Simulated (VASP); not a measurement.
# Sc (P6_3/mmc) in VASP: relaxation of cell and atoms with PBEsol

Aim: the relaxation of cell and atoms of Sc with PBEsol.

Everything below comes from runs of VASP 6.6.1. Logs are shortened: lines on timing, memory, paths and dates and some standing lists are left out, and cuts for length are marked.

### Step 1. The cell of the first run

Symmetry: P6_3/mmc, No. 194, hexagonal system. Conventional cell: a = 3.282 Å, b = 3.282 Å, c = 5.050 Å, α = 90.00°, β = 90.00°, γ = 120.00°. Sc (site symmetry -6m2) has 12 Sc at 3.16 to 3.28 Å within 4.2 Å.

### Step 2. Relaxation of cell and atoms, PBEsol

File INCAR:

```
ALGO = Fast
EDIFF = 1E-7
EDIFFG = -0.01
ENCUT = 600
GGA = PS
IBRION = 2
ISIF = 3
ISMEAR = 0
LASPH = True
LCHARG = False
LREAL = False
LWAVE = False
NELM = 60
NSW = 80
PREC = Accurate
SIGMA = 0.1
```

File KPOINTS:

```
k-points
0
Gamma
  12 12 8
```

File POSCAR:

```
Sc
1.0
    3.2820297718      0.0000000000      0.0000000000
   -1.6410148859      2.8423211583      0.0000000000
    0.0000000000      0.0000000000      5.0499541636
Sc
2
Direct
    0.3333333333      0.6666666667      0.2500000000
    0.6666666667      0.3333333333      0.7500000000
```

Potentials or basis: VASP PAW PBE potentials, release 64 (Sc_sv).

On the command line:

```bash
$ cat potpaw_PBE.64/Sc_sv/POTCAR > POTCAR
$ mpirun -np 1 vasp_std > vasp.out
```

OUTCAR:

```text
EDIFF = 1E-7
   EDIFFG = -0.01
   ENCUT = 600
   GGA = PS
   IBRION = 2
   ISIF = 3
   ISMEAR = 0
   LASPH = True
   LREAL = False
   NELM = 60
   NSW = 80
   PREC = Accurate

 ion  position               nearest neighbor table
   1  0.333  0.667  0.250-   2 3.16   2 3.16   2 3.16   2 3.16   2 3.16   2 3.16
   2  0.667  0.333  0.750-   1 3.16   1 3.16   1 3.16   1 3.16   1 3.16   1 3.16

  LATTYP: Found a hexagonal cell.
 ALAT       =     3.2820297718
 C/A-ratio  =     1.5386679935

  Lattice vectors:

 A1 = (   3.2820297718,   0.0000000000,   0.0000000000)
 A2 = (  -1.6410148859,   2.8423211583,   0.0000000000)
 A3 = (   0.0000000000,   0.0000000000,   5.0499541636)

Analysis of symmetry for initial positions (statically):
=====================================================================
 Subroutine PRICEL returns:
 Original cell was already a primitive cell.

 Routine SETGRP: Setting up the symmetry group for a
 hexagonal supercell.

 Subroutine GETGRP returns: Found 24 space group operations
 (whereof 12 operations were pure point group operations)
 out of a pool of 24 trial point group operations.

The static configuration has the point symmetry D_3d.
 The point group associated with its full space group is D_6h.

Analysis of symmetry for dynamics (positions and initial velocities):
=====================================================================
 Subroutine PRICEL returns:
 Original cell was already a primitive cell.

 Routine SETGRP: Setting up the symmetry group for a
 hexagonal supercell.

 Subroutine GETGRP returns: Found 24 space group operations
 (whereof 12 operations were pure point group operations)
 out of a pool of 24 trial point group operations.

The dynamic configuration has the point symmetry D_3d.
 The point group associated with its full space group is D_6h.

 Subroutine INISYM returns: Found 24 space group operations
 (whereof 12 operations are pure point group operations),
 and found     1 'primitive' translations

----------------------------------------------------------------------------------------

                                     Primitive cell

  volume of cell :      47.1089

  direct lattice vectors                    reciprocal lattice vectors
     3.282029772  0.000000000  0.000000000     0.304689497  0.175912563  0.000000000
    -1.641014886  2.842321158  0.000000000     0.000000000  0.351825126  0.000000000
     0.000000000  0.000000000  5.049954164     0.000000000  0.000000000  0.198021599

  length of vectors
     3.282029772  3.282029772  5.049954164     0.351825126  0.351825126  0.198021599

  position of ions in fractional coordinates (direct lattice)
     0.333333333  0.666666667  0.250000000
     0.666666667  0.333333333  0.750000000

  ion indices of the primitive-cell ions
   primitive index   ion index
                 1           1
                 2           2

----------------------------------------------------------------------------------------

 KPOINTS: k-points

Automatic generation of k-mesh.
 Grid dimensions read from file:
 generate k-points for:   12   12    8

 Generating k-lattice:

  Cartesian coordinates                     Fractional coordinates (reciprocal lattice)
     0.025390791  0.014659380  0.000000000     0.083333333 -0.000000000  0.000000000
     0.000000000  0.029318761  0.000000000     0.000000000  0.083333333  0.000000000
     0.000000000  0.000000000  0.024752700     0.000000000  0.000000000  0.125000000

  Length of vectors
     0.029318761  0.029318761  0.024752700

  Shift w.r.t. Gamma in fractional coordinates (k-lattice)
     0.000000000  0.000000000  0.000000000

 Subroutine IBZKPT returns following result:
 ===========================================

 Found     95 irreducible k-points:

 Following reciprocal coordinates:
            Coordinates               Weight
  0.000000  0.000000  0.000000      1.000000
  0.083333  0.000000  0.000000      6.000000
  0.166667  0.000000  0.000000      6.000000
  0.250000  0.000000  0.000000      6.000000
  0.333333  0.000000  0.000000      6.000000
  0.416667 -0.000000  0.000000      6.000000
[... 16 lines left out ...]
  0.250000  0.000000  0.125000     12.000000
  0.333333  0.000000  0.125000     12.000000
 [... further k-points ...]
   k-points           NKPTS =     95   k-points in BZ     NKDIM =     95   number of bands    NBANDS=     15
   number of dos      NEDOS =    301   number of ions     NIONS =      2
   total plane-waves  NPLWV =  31360
   dimension x,y,z NGX =    28 NGY =   28 NGZ =   40
   dimension x,y,z NGXF=    56 NGYF=   56 NGZF=   80
   ions per type =               2
   NGX,Y,Z   is equivalent  to a cutoff of  14.18, 14.18, 13.17 a.u.
   NGXF,Y,Z  is equivalent  to a cutoff of  28.37, 28.37, 26.34 a.u.
 SYSTEM =  unknown system
   PREC   = accura    normal or accurate (medium, high low for compatibility)
   ISTART =      0    job   : 0-new  1-cont  2-samecut
   ICHARG =      2    charge: 1-file 2-atom 10-const
   ISPIN  =      1    spin polarized calculation?
   LNONCOLLINEAR =      F non collinear calculations
   LSORBIT =      F    spin-orbit coupling
   LASPH  =      T    aspherical Exc in radial PAW
   ENCUT  =  600.0 eV  44.10 Ry    6.64 a.u.   6.56  6.56 10.09*2*pi/ulx,y,z
   NELM   =     60;   NELMIN=  2; NELMDL= -5     # of ELM steps
   EDIFF  = 0.1E-06   stopping-criterion for ELM
   LREAL  =      F    real-space projection
   EDIFFG = -.1E-01   stopping-criterion for IOM
   NSW    =     80    number of steps for IOM
   IBRION =      2    ionic relax: 0-MD 1-quasi-New 2-CG
   NFREE  =      1    steps in history (QN), initial steepest desc. (CG)
   ISIF   =      3    stress and relaxation
   ISYM   =      2    0-nonsym 1-usesym 2-fastsym
   POTIM  = 0.5000    time-step for ionic-motion
   TEBEG  =    0.0;   TEEND  =   0.0 temperature during run
   PSTRESS=    0.0 pullay stress
   NELECT =      22.0000    total number of electrons
   NUPDOWN=      -1.0000    fix difference up-down
   EMIN   =  10.00;   EMAX   =-10.00  energy-range for DOS
   EFERMI =   0.00;   METHOD = LEGACY
   ISMEAR =     0;   SIGMA  =   0.10  broadening in eV -4-tet -1-fermi 0-gaus
   EFERMI_NEDOS =   21; number of points for ismear=-14 and -15
   IALGO  =     68    algorithm
   IMIX   =      4    mixing-type and parameters
     AMIX     =   0.40;   BMIX     =  1.00
     AMIX_MAG =   1.60;   BMIX_MAG =  1.00
  volume/ion in A,a.u.               =      23.55       158.95
  Fermi-wavevector in a.u.,A,eV,Ry     =   1.270130  2.400197 21.949315  1.613229
  Thomas-Fermi vector in A             =   2.403134
   LORBIT       =      0    0 simple, 1 ext, 2 COOP (PROOUT), +10 PAW based schemes
   GGA     = PS    functional components
   LHFCALC =     F    Hartree Fock is set to
   AEXX    =    0.0000 exact exchange contribution
   IVDW    =     0    specifies the selected vdW correction
   LEPSILON=     F    determine dielectric tensor
   LRPA    =     F    only Hartree local field effects (RPA)
 conjugate gradient relaxation of ions
 non-spin polarized calculation
 RMM-DIIS sequential band-by-band and
 Gauss-broadening in eV      SIGMA  =   0.10
  energy-cutoff  :      600.00
  volume of cell :       47.11
 maximum number of plane-waves:      1610
 NGX is ok and might be reduce to    28
   NGX = 13   NGY = 13   NGZ = 21

--------------------------------------- Ionic step        1  -------------------------------------------

 number of electron      22.0000002 magnetization

 Free energy of the ion-electron system (eV)
  ---------------------------------------------------
  ext. energy  EPLUGINS =         0.00000000
  ---------------------------------------------------
  free energy    TOTEN  =       -13.22161713 eV

  energy without entropy =      -13.20280473  energy(sigma->0) =      -13.21221093

------------------------ aborting loop because EDIFF is reached ----------------------------------------

  FORCE on cell =-STRESS in cart. coord.  units (eV):
  Direction    XX          YY          ZZ          XY          YZ          ZX
  --------------------------------------------------------------------------------------
  -------------------------------------------------------------------------------------
  Total       -0.0001961     -0.0001961      0.2080735      0.0000000      0.0000000      0.0000000
  in kB       -0.0066704     -0.0066704      7.0765935      0.0000000      0.0000000      0.0000000
  external PRESSURE =       2.3544176 kB  Pullay stress =       0.0000000 kB
[... 93 lines left out ...]
  energy  without entropy=      -13.2032847235  energy(sigma->0) =      -13.21280957

--------------------------------------- Ionic step        4  -------------------------------------------

 number of electron      22.0000000 magnetization

 Free energy of the ion-electron system (eV)
  ---------------------------------------------------
  ext. energy  EPLUGINS =         0.00000000
  ---------------------------------------------------
  free energy    TOTEN  =       -13.22242250 eV

  energy without entropy =      -13.20345403  energy(sigma->0) =      -13.21293826

 E-fermi :   3.8117     XC(G=0): -10.1580

 val. band max:        3.8054818099   @ k =   0.5000   0.0000   0.3750
 cond. band min:       3.8133171158   @ k =   0.1667   0.0833   0.0000
 fundamental gap:      0.0078353059
 Fermi energy:         3.8116921997

 k-point     1 :       0.0000    0.0000    0.0000
  band No.  band energies     occupation
      1     -45.2859      2.00000
      2     -45.1983      2.00000
      3     -24.2473      2.00000
      4     -23.8489      2.00000
      5     -23.8489      2.00000
      6     -23.7706      2.00000
      7     -23.7706      2.00000
      8     -23.7362      2.00000
      9      -1.3970      2.00000
     10       2.1172      2.00000
     11       4.5577      0.00000
     12       5.4455      0.00000
     13       5.4455      0.00000
     14       5.7451      0.00000
     15       5.9287      0.00000
[... 397 lines left out ...]
 k-point    24 :       0.3333    0.0000    0.1250
  band No.  band energies     occupation
      1     -45.2363      2.00000
      2     -45.1898      2.00000
      3     -24.1336      2.00000
      4     -24.0420      2.00000
      5     -24.0030      2.00000
      6     -23.9174      2.00000
      7     -23.8123      2.00000
      8     -23.8070      2.00000
      9       0.8457      2.00000
     10       3.0327      2.00000
     11       3.3797      2.00000
     12       3.9170      0.13633
     13       5.2259      0.00000
     14       5.4271      0.00000
     15       5.4973      0.00000

 [... further k-points ...]

------------------------ aborting loop because EDIFF is reached ----------------------------------------

  FORCE on cell =-STRESS in cart. coord.  units (eV):
  Direction    XX          YY          ZZ          XY          YZ          ZX
  --------------------------------------------------------------------------------------
  -------------------------------------------------------------------------------------
  Total       -0.0026600     -0.0026600      0.0060045      0.0000000      0.0000000     -0.0000000
  in kB       -0.0900637     -0.0900637      0.2033023      0.0000000      0.0000000     -0.0000000
  external PRESSURE =       0.0077249 kB  Pullay stress =       0.0000000 kB
[... 17 lines left out ...]
  FREE ENERGIE OF THE ION-ELECTRON SYSTEM (eV)
  ---------------------------------------------------
  free  energy   TOTEN  =       -13.2224225012 eV

  energy  without entropy=      -13.2034540251  energy(sigma->0) =      -13.21293826

 reached required accuracy - stopping structural energy minimisation
```

Wall time 2 min (1 thread of Intel Xeon 6975P-C (Granite Rapids), shared host); peak memory 0.23 GiB.

What came out:

| Property | Result |
| --- | --- |
| Free energy | -13.2224 eV |
| Relaxed volume | 23.66 Å³/atom |
| Relaxed cell | a = 3.277 Å, b = 3.277 Å, c = 5.087 Å, α = 90.00°, β = 90.00°, γ = 120.00° |
| Space group after relaxing (to 0.05 Å) | P6_3/mmc (No. 194) |
| Energy gained by relaxing | 0.4 meV/atom |
| Ionic steps | 4 |
| Pressure after relaxing | 0.0 GPa |
| Band gap on the k mesh | zero (band 11 reaches 4.83 eV, above the bottom of band 12 at 3.26 eV) |

The path:
```
step  energy change (eV)  largest force (eV/Å)  pressure (GPa)  volume (Å³)
   1              0.0000                0.0000            0.24        47.11
   2             -0.0007                0.0000           -0.04        47.34
   3             -0.0007                0.0000           -0.12        47.42
   4             -0.0008                0.0000            0.00        47.32
```

Final structure:
```cif
data_structure
_symmetry_space_group_name_H-M 'P 1'
_symmetry_Int_Tables_number 1
_cell_length_a 3.2773
_cell_length_b 3.2773
_cell_length_c 5.0873
_cell_angle_alpha 90.000
_cell_angle_beta 90.000
_cell_angle_gamma 120.000
_cell_volume 47.32
loop_
_atom_site_label
_atom_site_type_symbol
_atom_site_fract_x
_atom_site_fract_y
_atom_site_fract_z
_atom_site_occupancy
Sc1 Sc 0.33333 0.66667 0.25000 1
Sc2 Sc 0.66667 0.33333 0.75000 1
```

Levels at points of the mesh, in eV from the Fermi level:
```
           k point  band 9  band 10  band 11  band 12  band 13  band 14
(0.00, 0.00, 0.00)   -5.21    -1.69     0.75     1.63     1.63     1.93
(0.50, 0.00, 0.00)   -1.65    -1.11    -0.72    -0.32     1.36     1.36
(0.00, 0.00, 0.50)   -3.61    -3.61     1.02     1.02     1.54     1.54
(0.50, 0.00, 0.50)   -1.54    -1.54     0.08     0.08     1.36     1.36
```

Caveat: the PAW data sets were made with another functional, which shifts forces and pressure a little.
